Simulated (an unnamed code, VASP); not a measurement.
# NiO2 in VASP and in the unnamed code

```
CELL_PARAMETERS angstrom
2.79878 0.00000 0.00000
-1.39939 2.42382 0.00000
0.00000 0.00000 4.61827
ATOMIC_POSITIONS crystal
Ni 0.00000 0.00000 0.50000
O 0.66667 0.33333 0.70604
O 0.33333 0.66667 0.29396
```

Alike in both runs: task relaxation of cell and atoms; functional PBEsol; k mesh 12 × 12 × 6; occupations gaussian, width 0.02 eV; no spin polarisation.

```csv
,VASP,unnamed code
version,VASP 6.6.1,unnamed code
potentials or method,"VASP PAW PBE potentials, release 64 (Ni_sv_GW, O)","scalar-relativistic, plane waves, PAW"
plane-wave cutoff (eV),700,420
valence electrons in the cell,30,30
```

The unnamed code gave:

| Item | Value |
| --- | --- |
| gap on the k mesh at the Fermi level, each at its own relaxed structure (eV) | 1.04 |
| relaxed volume (Å³/atom) | 10.92 |
| relaxed length of the cell vector where the two differ most in proportion (Å) | 4.879 |

Task: Estimate VASP's values.

Result: gap on the k mesh at the Fermi level, each at its own relaxed structure (eV): 0.91; relaxed volume (Å³/atom): 10.18; relaxed length of the cell vector where the two differ most in proportion (Å): 4.538.

VASP's potentials were made for PBE, not for PBEsol. One of these differences is far larger than is usual between the two programs; its cause wasn't traced.

Run times:

|  | VASP | unnamed code |
| --- | --- | --- |
| wall time | not given | 40 s |
| run on | 1 core | 1 thread |
| processor | Intel Xeon 6975P-C (Granite Rapids) | Intel Xeon 6975P-C (Granite Rapids) |
| launch command | `mpirun -np 1 vasp_std > vasp.out` | `dft run input.yaml --threads 1 --pin off --max-ram 2560MiB --backend cpu --events-out ev --progress --plain --runs-dir out` |

Each time is that of a single run on a host shared with other jobs, which can slow it. The unnamed code's time covers its whole relaxation, of 18 steps. The unnamed code was a development build. These times show the scale of the cost.
